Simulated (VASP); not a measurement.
Crystal: Ta2B2O.

```
Ta B O
1.0
     3.60549    0.00000    0.00000
     0.00000    3.60549    0.00000
     0.00000    0.00000    4.89074
Ta B O
2 2 1
Direct
  0.00000 0.50000 0.50000
  0.50000 0.00000 0.50000
  0.50000 0.50000 0.24000
  0.50000 0.50000 0.76000
  0.00000 0.00000 0.00000
```

The cell was generated, and may not be a known phase.

- Program: VASP 6.6.1
- Task: relaxation of cell and atoms
- Functional: PBE
- Potentials or basis: VASP PAW PBE potentials, release 64 (Ta_pv, B, O)
- Cutoff: 600 eV
- k mesh: 3 × 3 × 3
- Occupations: gaussian, width 0.15 eV
- Spin: no spin polarisation

At the start: pressure 29.5 GPa; volume 12.72 Å³/atom.

Task: How do energy, volume and symmetry change on relaxing?

Result: Over 17 steps the energy falls by 1349.4 meV/atom and the volume is 11.66 Å³/atom (-8.3 %); space group P4/mmm (No. 123, to 0.1 Å) before and after.

Step by step:
| step | energy change (eV) | largest force (eV/Å) | pressure (GPa) | volume (Å³) |
| --- | --- | --- | --- | --- |
| 1 | 0.0000 | 3.9575 | 29.47 | 63.58 |
| 2 | -1.5600 | 0.8540 | -28.81 | 86.24 |
| 3 | -2.3583 | 1.7004 | -16.40 | 76.51 |
| 4 | -4.3164 | 1.6453 | -11.82 | 68.05 |
| 5 | -4.3310 | 2.2935 | -11.08 | 67.61 |
| 6 | -4.7783 | 0.5502 | 10.23 | 58.56 |
| 7 | -4.7865 | 0.7423 | 6.61 | 59.69 |
| 8 | -5.4425 | 1.0132 | 10.04 | 57.36 |
| 9 | -4.6493 | 12.4311 | 53.51 | 49.53 |
| 10 | -5.9902 | 1.9498 | 14.33 | 55.45 |
| 11 | -6.3128 | 1.4532 | 25.41 | 52.58 |
| 12 | -6.3589 | 0.1511 | 21.04 | 53.49 |
| 13 | -6.6550 | 2.2704 | 6.95 | 56.61 |
| 14 | -6.6555 | 2.3330 | 6.62 | 56.72 |
| 15 | -6.7082 | 1.8993 | -1.10 | 58.62 |
| 16 | -6.7440 | 0.2194 | 1.53 | 57.88 |
| 17 | -6.7468 | 0.0176 | 0.10 | 58.29 |

Final structure:
```
CELL_PARAMETERS angstrom
4.31962 0.00000 0.00000
0.00000 4.31962 0.00000
0.00000 0.00000 3.12410
ATOMIC_POSITIONS crystal
Ta 0.00000 0.50000 0.50000
Ta 0.50000 0.00000 0.50000
B 0.50000 0.50000 0.24641
B 0.50000 0.50000 0.75359
O 0.00000 0.00000 0.00000
```

Caveat: the k points lie up to 0.67 Å⁻¹ apart in the final cell, too coarse for converged energies and pressures of a metal; a cell axis changed by over 15 % at a fixed basis, so the end point is rough.

The PBE cell relaxation behind this (5 atoms in its input) took 3.8 min on one MPI rank of Intel Xeon 8481C. The command was `mpirun -np 1 vasp_std > vasp.out`. The host was shared, so the time is rough.
